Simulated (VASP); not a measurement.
Here is a VASP 6.6.1 calculation.

File INCAR:

```
SYSTEM = MoSeS
  PREC = Accurate
  ENCUT = 400
  EDIFF = 1E-6
  ISMEAR = 0
  SIGMA = 0.04
  LREAL = .FALSE.
  LASPH = .TRUE.
  NELM = 120
  ALGO = Normal
  ISIF = 2
  LWAVE = .FALSE.
  LCHARG = .FALSE.
  LDIPOL = .TRUE.
  IDIPOL = 3
  DIPOL = 0.5 0.5 0.619
  GGA = CA
  NBANDS = 20
  GGA_COMPAT = .FALSE.
  NELMDL = -8
```

Contents of KPOINTS:

```
regular mesh
0
G
  12 12 1
  0 0 0
```

File POSCAR:

```
MoSeS
1.0
    3.2273992513      0.0000000000      0.0000000000
   -1.6136996256      2.7950097398      0.0000000000
    0.0000000000      0.0000000000     24.3200000000
S Mo Se
1 1 1
Direct
    0.0000000000      0.0000000000      0.5545381543
    0.3333333333      0.6666666667      0.6161669657
    0.0000000000      0.0000000000      0.6850832410
```

Potentials or basis: VASP PAW LDA potentials, release 64 (S, Mo_sv, Se).

Launch:

```sh
$ cat potpaw_LDA.64/S/POTCAR potpaw_LDA.64/Mo_sv/POTCAR potpaw_LDA.64/Se/POTCAR > POTCAR
$ mpirun -np 1 vasp_std > vasp.out
```

(1) What does it give for the largest force?

(2) Predict the band gap on the k mesh.

Results:

(1) 0.082 eV/Å.

(2) 1.50 eV (least direct gap 1.59 eV).

Run time: the LDA single point behind this (3 atoms in its input) took 56 s on one MPI rank of Intel Xeon Platinum 8488C (Sapphire Rapids). The host was shared with other jobs.
